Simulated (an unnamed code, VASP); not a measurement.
## Ag2Sb3: VASP beside the unnamed code

```
Ag Sb
1.0
     4.55343    0.00000    0.00000
    -2.27671    3.94338    0.00000
     0.00000    0.00000    7.16452
Ag Sb
2 3
Cartesian
  0.0000 2.6289 1.3735
  2.2767 1.3145 5.7910
  0.0000 0.0000 0.0000
  0.0000 2.6289 4.5158
  2.2767 1.3145 2.6487
```

Alike in both runs: functional PBE; k mesh 12 × 12 × 6; occupations gaussian, width 0.1 eV; no spin polarisation.

The unnamed code relaxed the structure, and its values are those at the end. VASP's run is a single point on that final structure, the one shown.

```csv
,VASP,unnamed code
version,VASP 6.6.1,unnamed code
potentials or method,"VASP PAW PBE potentials, release 64 (Ag, Sb)","scalar-relativistic, plane waves, PAW"
plane-wave cutoff (eV),500,420
valence electrons in the cell,37,83
```

The unnamed code gave:

```
gap on the k mesh at the Fermi level (eV) : none
pressure (GPa)                            : 0.0
```

Which values does VASP return?

gap on the k mesh at the Fermi level (eV): none; pressure (GPa): -0.1.

A gap of «none» marks a metal or a gap that the smearing closes. The functional is the same, so the differences come from potentials, cutoffs and numerics. VASP's potentials hold 37 valence electrons a cell and the unnamed code's 83, so a difference there can come from the potentials and not from the codes.

Neither program's run includes spin-orbit coupling.

Time and hardware:

|  | VASP | unnamed code |
| --- | --- | --- |
| wall time | not given | 6.2 min |
| run on | 1 core | 1 thread |
| processor | AMD EPYC 7R43 (Zen 3) | Arm Neoverse V1 |
| launch command | `mpirun -np 1 vasp_std > vasp.out` | `dft run input.yaml --threads 1 --pin off --max-ram 2560MiB --backend cpu --events-out ev --progress --plain --runs-dir out` |

Each time is that of a single run on a shared host, so it is rough. The unnamed code's time covers its whole relaxation, of 9 steps. The unnamed code was a development build. These times show the scale of the cost.
